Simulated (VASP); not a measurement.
Set up this calculation in VASP 6.6.1, as the native input.

```
Task                   : single point
Functional             : PBE
Potentials or basis    : VASP PAW PBE potentials, release 64 (O, Ti_sv, N)
Cutoff                 : 520 eV
k mesh                 : 1 × 1 × 1
Occupations            : methfessel-paxton, width 0.1 eV
Spin                   : no spin polarisation
Dipole correction      : no
Further INCAR settings : LREAL = Auto; ALGO = Normal; EDIFF = 1e-06; NBANDS = 148
```

The structure of Ti14N16O (a cell with a defect) lies in POSCAR:

```
Ti14N16O
1.0
   -4.2465873400      4.2465873400      4.2465873400
    4.2465873400     -4.2465873400      4.2465873400
    4.2465873400      4.2465873400     -4.2465873400
O Ti N
1 14 16
Direct
    0.2161520596      0.3758362154      0.0695569929
   -0.0190987820      0.2716924827      0.7594092569
    0.0157390593      0.5071221317      0.4993045944
    0.0062885805      0.7435997069      0.2545659431
    0.2494323236      0.0159936421      0.7496873785
    0.2432038854      0.2457466187      0.4766333363
    0.2329760377      0.7685410134     -0.0063756118
    0.4902833180     -0.0235495625      0.4904859880
    0.5253227429      0.2545726872      0.2764396502
    0.4793047008      0.5075149688      0.0243653980
    0.4944450054      0.7538138314      0.7468715101
    0.7611970670     -0.0068434889      0.2495663827
    0.7625100254      0.2455052073      0.0167409578
    0.7287563386      0.5127700789      0.7736778908
    0.7633896596      0.7590999616      0.5310845852
    0.0046992067      0.0075725951      0.5092158777
   -0.0091492432      0.2537505821      0.2662731151
   -0.0251767399      0.5084587904     -0.0121680347
    0.0010051314      0.7457941280      0.7444232016
    0.2590229999      0.0031408862      0.2603840912
    0.2859349173      0.2316884177      0.0169208850
    0.2478943993      0.5052703812      0.7607109903
    0.2491802231      0.7565093747      0.5045897710
    0.5030882156      0.0051992982      0.0074041383
    0.4972963070      0.2552614571      0.7526935988
    0.5055452247      0.5032173677      0.5092522654
    0.5196436132      0.7767760128      0.2627373652
    0.7469549727      0.0071864646      0.7523403806
    0.7537919381      0.2531215410      0.5088014503
    0.7523149232      0.5028168518      0.2560721983
    0.7343573872      0.7411227820      0.0083457913
```

One way to write it, as run:

INCAR

```
SYSTEM = Ti14N16O
PREC = Accurate
ENCUT = 520
EDIFF = 1E-6
ISMEAR = 1
SIGMA = 0.1
LREAL = Auto
LASPH = .TRUE.
NELM = 120
ALGO = Normal
ISIF = 2
LWAVE = .FALSE.
LCHARG = .FALSE.
GGA = PE
NBANDS = 148
GGA_COMPAT = .FALSE.
```

KPOINTS

```
Automatic mesh
0
G
  1 1 1
  0 0 0
```

Potentials or basis: VASP PAW PBE potentials, release 64 (O, Ti_sv, N).

Command:

```sh
$ cat potpaw_PBE.64/O/POTCAR potpaw_PBE.64/Ti_sv/POTCAR potpaw_PBE.64/N/POTCAR > POTCAR
$ mpirun -np 1 vasp_gam > vasp.out
```

It gave:

```
Pressure      : 3.5 GPa
Largest force : 0.331 eV/Å
```

Caveat: the k points lie up to 1.05 Å⁻¹ apart, too coarse for converged energies, forces and pressures.

Wall time 6.2 min on 1 thread of Intel Xeon 8259CL, on a shared host, peak memory 0.42 GiB.
